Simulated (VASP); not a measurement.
# FeGe (P6/mmm) in VASP: further runs, part 2 of 2

VASP 6.6.1. The steps go on from the part before.

### 3 Single point, PBEsol, collinear spin, ferromagnetic start

INCAR reads:

```
PREC = Accurate
ENCUT = 520
EDIFF = 1E-7
ISMEAR = -1
SIGMA = 0.05
LREAL = F
LASPH = T
NELM = 150
ALGO = Normal
ISIF = 2
LWAVE = F
LCHARG = T
ISPIN = 2
MAGMOM = 0 0 0 3 3 3
LORBIT = 11
LMAXMIX = 4
GGA = PS
LELF = T
LVHAR = T
NBANDS = 46
```

KPOINTS reads:

```
Automatic mesh
0
Gamma
  6 6 7
```

POSCAR reads:

```
FeGe
1.0
    4.9976023358      0.0000000000      0.0000000000
   -2.4988011679      4.3280505808      0.0000000000
    0.0000000000      0.0000000000      4.1157613500
Ge Fe
3 3
Direct
    0.6666666667      0.3333333333      0.5000000000
    0.3333333333      0.6666666667      0.5000000000
    0.0000000000      0.0000000000      0.0000000000
    0.0000000000      0.5000000000      0.0000000000
    0.5000000000      0.5000000000      0.0000000000
    0.5000000000      0.0000000000      0.0000000000
```

Potentials or basis: VASP PAW PBE potentials, release 64 (Ge_d, Fe).

On the command line:

```bash
> cat potpaw_PBE.64/Ge_d/POTCAR potpaw_PBE.64/Fe/POTCAR > POTCAR
> mpirun -np 1 vasp_std > vasp.out
```

OUTCAR:

```text
PREC = Accurate
   ENCUT = 520
   EDIFF = 1E-7
   ISMEAR = -1
   LREAL = F
   LASPH = T
   NELM = 150
   ISIF = 2
   ISPIN = 2
   LORBIT = 11
   GGA = PS

 ion  position               nearest neighbor table
   1  0.667  0.333  0.500-   6 2.51   6 2.51   4 2.51   4 2.51   5 2.51   5 2.51   2 2.89   2 2.89
                             2 2.89
   2  0.333  0.667  0.500-   6 2.51   6 2.51   4 2.51   4 2.51   5 2.51   5 2.51   1 2.89   1 2.89
                             1 2.89
   3  0.000  0.000  0.000-   4 2.50   5 2.50   4 2.50   5 2.50   6 2.50   6 2.50
   4  0.000  0.500  0.000-   3 2.50   6 2.50   3 2.50   6 2.50   5 2.50   5 2.50   2 2.51   2 2.51
                             1 2.51   1 2.51
   5  0.500  0.500  0.000-   3 2.50   6 2.50   6 2.50   3 2.50   4 2.50   4 2.50   2 2.51   2 2.51
                             1 2.51   1 2.51
   6  0.500  0.000  0.000-   4 2.50   5 2.50   5 2.50   4 2.50   3 2.50   3 2.50   2 2.51   2 2.51
                             1 2.51   1 2.51

  LATTYP: Found a hexagonal cell.
 ALAT       =     4.9976023358
 C/A-ratio  =     0.8235471879

  Lattice vectors:

 A1 = (   4.9976023358,   0.0000000000,   0.0000000000)
 A2 = (  -2.4988011679,   4.3280505808,   0.0000000000)
 A3 = (   0.0000000000,   0.0000000000,   4.1157613500)
[... 2525 lines left out ...]
  in kB      -98.1064320    -98.1064320   -105.4388081      0.0000000      0.0000000      0.0000000
  external PRESSURE =    -100.5505574 kB  Pullay stress =       0.0000000 kB

 VOLUME and BASIS-vectors are now :
 -----------------------------------------------------------------------------
  energy-cutoff  :      520.00
  volume of cell :       89.02
      direct lattice vectors                 reciprocal lattice vectors
     4.997602336  0.000000000  0.000000000     0.200095953  0.115525452  0.000000000
    -2.498801168  4.328050581  0.000000000     0.000000000  0.231050904  0.000000000
     0.000000000  0.000000000  4.115761350     0.000000000  0.000000000  0.242968412

 POSITION                                       TOTAL-FORCE (eV/Angst)
 -----------------------------------------------------------------------------------
      2.49880      1.44268      2.05788        -0.000000     -0.000000      0.000000
     -0.00000      2.88537      2.05788         0.000000      0.000000     -0.000000
      0.00000      0.00000      0.00000        -0.000000      0.000000      0.000000
     -1.24940      2.16403      0.00000        -0.000000      0.000000      0.000000
      1.24940      2.16403      0.00000        -0.000000      0.000000      0.000000
      2.49880      0.00000      0.00000        -0.000000      0.000000      0.000000
 -----------------------------------------------------------------------------------
    total drift:                               -0.000000      0.000000     -0.000000

  FREE ENERGIE OF THE ION-ELECTRON SYSTEM (eV)
  ---------------------------------------------------
  free  energy   TOTEN  =       -42.5780832463 eV

  energy  without entropy=      -42.5391629996  energy(sigma->0) =      -42.55862312

 total charge

# of ion       s       p       d       tot
------------------------------------------
    1        1.122   1.160  10.073  12.355
    2        1.122   1.160  10.073  12.355
    3        1.146   1.118  10.053  12.317
    4        0.429   0.545   6.395   7.369
    5        0.429   0.545   6.395   7.369
    6        0.429   0.545   6.395   7.369
--------------------------------------------------
tot          4.677   5.073  49.384  59.134

 magnetization (x)

# of ion       s       p       d       tot
------------------------------------------
    1       -0.007  -0.049   0.000  -0.056
    2       -0.007  -0.049   0.000  -0.056
    3       -0.002  -0.092   0.006  -0.088
    4        0.004   0.001   1.492   1.497
    5        0.004   0.001   1.492   1.497
    6        0.004   0.001   1.492   1.497
--------------------------------------------------
tot         -0.004  -0.186   4.481   4.291
```

stdout:

```text
POSCAR found type information on POSCAR GeFe
 POSCAR found :  2 types and       6 ions
 scaLAPACK will be used
 -----------------------------------------------------------------------------
|                                                                             |
|                                                                             |
|     You enforced a specific xc type in the INCAR file but a different       |
|     I HOPE YOU KNOW WHAT YOU ARE DOING!                                     |
|                                                                             |
 -----------------------------------------------------------------------------

 LDA part: xc-table for (Slater+PW92), standard interpolation
 POSCAR, INCAR and KPOINTS ok, starting setup
 FFT: planning ... GRIDC
 FFT: planning ... GRID_SOFT
 FFT: planning ... GRID
 WAVECAR not read
 entering main loop
```

It took 5.6 min on 1 thread of Intel Xeon Platinum 8375C at 2.90GHz (Ice Lake), shared host; peak memory 0.35 GiB.

Results:

| Property | Result |
| --- | --- |
| Free energy | -42.5781 eV |
| Pressure | -10.1 GPa |
| Net moment | 4.26 μB per cell |
| Site moments | Ge -0.06, -0.09 (each value once); Fe +1.50 μB |
| Valence electrons inside the program's atomic spheres | Ge 12.36, 12.32 (each value once); Fe 7.37 |

Levels at points of the mesh, in eV from the Fermi level:
Spin up:
```
           k point  band 32  band 33  band 34  band 35  band 36  band 37  band 38  band 39
(0.00, 0.00, 0.00)    -1.26    -1.21    -1.21    -0.25     0.18     1.20     1.20     2.73
(0.50, 0.00, 0.00)    -1.30    -1.22     0.43     0.45     0.89     1.38     1.66     2.90
```
Spin down:
| k point | band 29 | band 30 | band 31 | band 32 | band 33 | band 34 |
| --- | --- | --- | --- | --- | --- | --- |
| (0.00, 0.00, 0.00) | -1.40 | 0.25 | 0.25 | 0.40 | 0.52 | 0.52 |
| (0.50, 0.00, 0.00) | -0.76 | -0.38 | -0.33 | 0.22 | 0.49 | 1.39 |

Caveat: the cell stands under tension; the PAW data sets were made with another functional, which shifts forces and pressure a little.

### 4 Single point, PBEsol, collinear spin, ferromagnetic start

This run uses another cell than the first one, of 12.52 Å³/atom.

INCAR reads:

```
SYSTEM = FeGe
PREC = Accurate
ENCUT = 690
EDIFF = 1E-6
ISMEAR = -1
SIGMA = 0.05
LREAL = .FALSE.
LASPH = .TRUE.
NELM = 200
ALGO = Normal
ISIF = 2
LWAVE = .FALSE.
LCHARG = .TRUE.
ISPIN = 2
MAGMOM = 0 0 0 3 3 3
LORBIT = 11
LMAXMIX = 4
GGA = PS
LELF = .TRUE.
LVHAR = .TRUE.
NBANDS = 58
GGA_COMPAT = .FALSE.
```

KPOINTS reads:

```
regular mesh
0
G
  6 6 7
  0 0 0
```

Changes to POSCAR since step 3:

```diff
@@ -2,5 +2,5 @@
 1.0
-    4.9976023358      0.0000000000      0.0000000000
-   -2.4988011679      4.3280505808      0.0000000000
-    0.0000000000      0.0000000000      4.1157613500
+    4.7696252095      0.0000000000      0.0000000000
+   -2.3848126048      4.1306165980      0.0000000000
+    0.0000000000      0.0000000000      3.8115904243
 Ge Fe
```

Potentials or basis: VASP PAW PBE potentials, release 64 (Ge_d, Fe_sv).

On the command line:

```bash
> cat potpaw_PBE.64/Ge_d/POTCAR potpaw_PBE.64/Fe_sv/POTCAR > POTCAR
> mpirun -np 1 vasp_std > vasp.out
```

OUTCAR:

```text
SYSTEM = FeGe
   PREC = Accurate
   ENCUT = 690
   EDIFF = 1E-6
   ISMEAR = -1
   LREAL = .FALSE.
   LASPH = .TRUE.
   NELM = 200
   ISIF = 2
   ISPIN = 2
   LORBIT = 11
   GGA = PS

 ion  position               nearest neighbor table
   1  0.667  0.333  0.500-   4 2.35   4 2.35   6 2.35   6 2.35   5 2.35   5 2.35   2 2.75   2 2.75
                             2 2.75
   2  0.333  0.667  0.500-   4 2.35   4 2.35   6 2.35   6 2.35   5 2.35   5 2.35   1 2.75   1 2.75
                             1 2.75
   3  0.000  0.000  0.000-   6 2.38   6 2.38   5 2.38   5 2.38   4 2.38   4 2.38
   4  0.000  0.500  0.000-   1 2.35   2 2.35   1 2.35   2 2.35   5 2.38   5 2.38   6 2.38   6 2.38
                             3 2.38   3 2.38
   5  0.500  0.500  0.000-   1 2.35   2 2.35   1 2.35   2 2.35   4 2.38   4 2.38   3 2.38   3 2.38
[... 3129 lines left out ...]
     -0.00000      2.75374      1.90580         0.000000     -0.000000     -0.000000
      0.00000      0.00000      0.00000         0.000000      0.000000      0.000000
     -1.19241      2.06531      0.00000         0.000000      0.000000      0.000000
      1.19241      2.06531      0.00000         0.000000      0.000000      0.000000
      2.38481      0.00000      0.00000         0.000000      0.000000      0.000000
 -----------------------------------------------------------------------------------
    total drift:                                0.000000      0.000000     -0.000000

  FREE ENERGIE OF THE ION-ELECTRON SYSTEM (eV)
  ---------------------------------------------------
  free  energy   TOTEN  =       -42.6716463912 eV

  energy  without entropy=      -42.6332305934  energy(sigma->0) =      -42.65243849

 total charge

# of ion       s       p       d       tot
------------------------------------------
    1        1.131   1.344  10.145  12.620
    2        1.131   1.344  10.145  12.620
    3        1.143   1.244  10.102  12.489
    4        2.186   6.063   5.696  13.944
    5        2.186   6.063   5.696  13.944
    6        2.186   6.063   5.696  13.944
--------------------------------------------------
tot          9.962  22.121  47.479  79.562

 magnetization (x)

# of ion       s       p       d       tot
------------------------------------------
    1       -0.008  -0.041   0.000  -0.049
    2       -0.008  -0.041   0.000  -0.049
    3       -0.003  -0.068   0.011  -0.060
    4        0.003   0.003   1.089   1.095
    5        0.003   0.003   1.089   1.095
    6        0.003   0.003   1.089   1.095
--------------------------------------------------
tot         -0.010  -0.139   3.278   3.129
```

OSZICAR:

```text
N       E                     dE             d eps       ncg     rms          rms(c)
DAV:   1     0.181059547990E+04    0.18106E+04   -0.51743E+04  8788   0.508E+03
DAV:   2     0.291315018812E+03   -0.15193E+04   -0.14703E+04  6504   0.124E+03
DAV:   3    -0.140451948544E+02   -0.30536E+03   -0.29110E+03  6504   0.451E+02
DAV:   4    -0.443292822047E+02   -0.30284E+02   -0.29524E+02  7876   0.156E+02
DAV:   5    -0.455279452722E+02   -0.11987E+01   -0.11940E+01  8050   0.366E+01    0.322E+01
DAV:   6    -0.485201885199E+02   -0.29922E+01   -0.47967E+01  8358   0.734E+01    0.282E+01
DAV:   7    -0.428831587023E+02    0.56370E+01   -0.22108E+01  7846   0.540E+01    0.547E+00
DAV:   8    -0.427286655240E+02    0.15449E+00   -0.15416E+00  8232   0.109E+01    0.251E+00
DAV:   9    -0.426740442188E+02    0.54621E-01   -0.18334E-01  8344   0.369E+00    0.144E+00
DAV:  10    -0.426719532830E+02    0.20909E-02   -0.19160E-02  8286   0.115E+00    0.444E-01
DAV:  11    -0.426716014792E+02    0.35180E-03   -0.27784E-03  7706   0.548E-01    0.168E-01
DAV:  12    -0.426716351681E+02   -0.33689E-04   -0.48272E-04  7994   0.219E-01    0.716E-02
DAV:  13    -0.426716434049E+02   -0.82368E-05   -0.67122E-05  8150   0.745E-02    0.298E-02
DAV:  14    -0.426716462220E+02   -0.28172E-05   -0.12095E-05  6500   0.345E-02    0.138E-02
DAV:  15    -0.426716463912E+02   -0.16919E-06   -0.21028E-06  5748   0.140E-02
   1 F= -.42671646E+02 E0= -.42652438E+02  d E =-.384158E-01  mag=     3.2201
```

Run time: 7.7 min. Hardware: 1 thread of Intel Xeon Platinum 8259CL at 2.50GHz (Skylake/Cascade Lake), shared host; peak memory 0.45 GiB.

What came out:

```yaml
Free_energy: -42.6716 eV
Pressure: 19.3 GPa
Net_moment: 3.22 μB per cell
Site_moments: Ge -0.05, -0.06 (each value once); Fe +1.09 μB
Valence_electrons_inside_the_program's_atomic_spheres: Ge 12.62, 12.49 (each value once); Fe 13.94
```

Stress tensor (GPa, compression positive):
```
19.21  0.00  0.00
 0.00 19.21  0.00
 0.00  0.00 19.41
```

Levels at points of the mesh, in eV from the Fermi level:
Spin up:
| k point | band 42 | band 43 | band 44 | band 45 | band 46 | band 47 | band 48 | band 49 | band 50 | band 51 |
| --- | --- | --- | --- | --- | --- | --- | --- | --- | --- | --- |
| (0.00, 0.00, 0.00) | -1.25 | -1.25 | -1.00 | -0.93 | -0.93 | 0.47 | 0.74 | 1.97 | 1.97 | 3.35 |
| (0.50, 0.00, 0.00) | -1.87 | -1.62 | -1.08 | -0.95 | 0.98 | 1.08 | 1.60 | 2.03 | 3.03 | 3.87 |
Spin down:
| k point | band 39 | band 40 | band 41 | band 42 | band 43 | band 44 | band 45 | band 46 | band 47 | band 48 |
| --- | --- | --- | --- | --- | --- | --- | --- | --- | --- | --- |
| (0.00, 0.00, 0.00) | -2.79 | -1.93 | -1.93 | 0.16 | 0.16 | 0.27 | 0.35 | 0.35 | 1.35 | 1.59 |
| (0.50, 0.00, 0.00) | -2.39 | -1.96 | -1.13 | -0.71 | -0.48 | 0.15 | 0.33 | 1.76 | 1.88 | 1.94 |

Caveat: the cell stands under pressure; the PAW data sets were made with another functional, which shifts forces and pressure a little.
